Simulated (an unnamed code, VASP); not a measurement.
Two plane-wave programs on BaTe

```xyz
2
Lattice="4.2625 0.0000 0.0000 0.0000 4.2625 0.0000 0.0000 0.0000 4.0920" Properties=species:S:1:pos:R:3 pbc="T T T"
Ba    0.0000    0.0000    0.0000
Te    2.1312    2.1312    2.0460
```

Change from the starting cell: strain +0.000 along x and y, -0.040 along z, atoms carried along.

Alike in both runs: task single point; functional PBEsol; k mesh 6 × 6 × 6; occupations gaussian, width 0.05 eV; no spin polarisation.

|  | VASP | unnamed code |
| --- | --- | --- |
| version | VASP 6.6.1 | unnamed code |
| potentials or method | VASP PAW PBE potentials, release 64 (Ba_sv, Te) | scalar-relativistic, plane waves, PAW |
| plane-wave cutoff (eV) | 520 | 420 |
| valence electrons in the cell | 16 | 26 |

VASP gave:

```
gap on the k mesh at the Fermi level (eV)                     : 0.35
least direct gap on the mesh (eV)                             : 0.51
pressure (GPa)                                                : -0.5
traceless stress, the component that is largest in VASP (GPa) : 2.04
```

Task: Estimate the unnamed code's values.

Result: gap on the k mesh at the Fermi level (eV): 0.46; least direct gap on the mesh (eV): 0.62; pressure (GPa): -1.0; traceless stress, the component that is largest in VASP (GPa): 2.03.

VASP's potentials were made for PBE, not for PBEsol. The functional is the same, so the differences come from potentials, cutoffs and numerics. VASP's potentials hold 16 valence electrons a cell and the unnamed code's 26, so a difference there can come from the potentials and not from the codes.

Neither program's run includes spin-orbit coupling.
